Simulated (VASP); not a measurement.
A run of VASP 6.6.1:

INCAR

```
SYSTEM = AlP
PREC = Accurate
ENCUT = 500
EDIFF = 1E-6
ISMEAR = -1
SIGMA = 0.03
LREAL = .FALSE.
LASPH = .TRUE.
NELM = 120
ALGO = Normal
ISIF = 2
LWAVE = .FALSE.
LCHARG = .FALSE.
GGA = PE
NBANDS = 11
GGA_COMPAT = .FALSE.
```

The input KPOINTS:

```
regular mesh
0
G
  12 12 12
  0 0 0
```

File POSCAR:

```
AlP
1.0
    0.0000000000      2.7025955558      2.7025955558
    2.7025955558      0.0000000000      2.7025955558
    2.7025955558      2.7025955558      0.0000000000
Al P
1 1
Direct
    0.0000000000      0.0000000000      0.0000000000
    0.7500000000      0.7500000000      0.7500000000
```

Potentials or basis: VASP PAW PBE potentials, release 64 (Al, P).

Command:

```console
$ cat potpaw_PBE.64/Al/POTCAR potpaw_PBE.64/P/POTCAR > POTCAR
$ mpirun -np 1 vasp_std > vasp.out
```

Hardware: 1 thread of Intel Xeon 8259CL, with other jobs on the host.

Problem. How long does it take, and how much memory?

Solution. Run time: 39 s on 1 thread of Intel Xeon 8259CL, on a shared host, peak memory 0.16 GiB. Counts: scf iterations 12, k points 72.
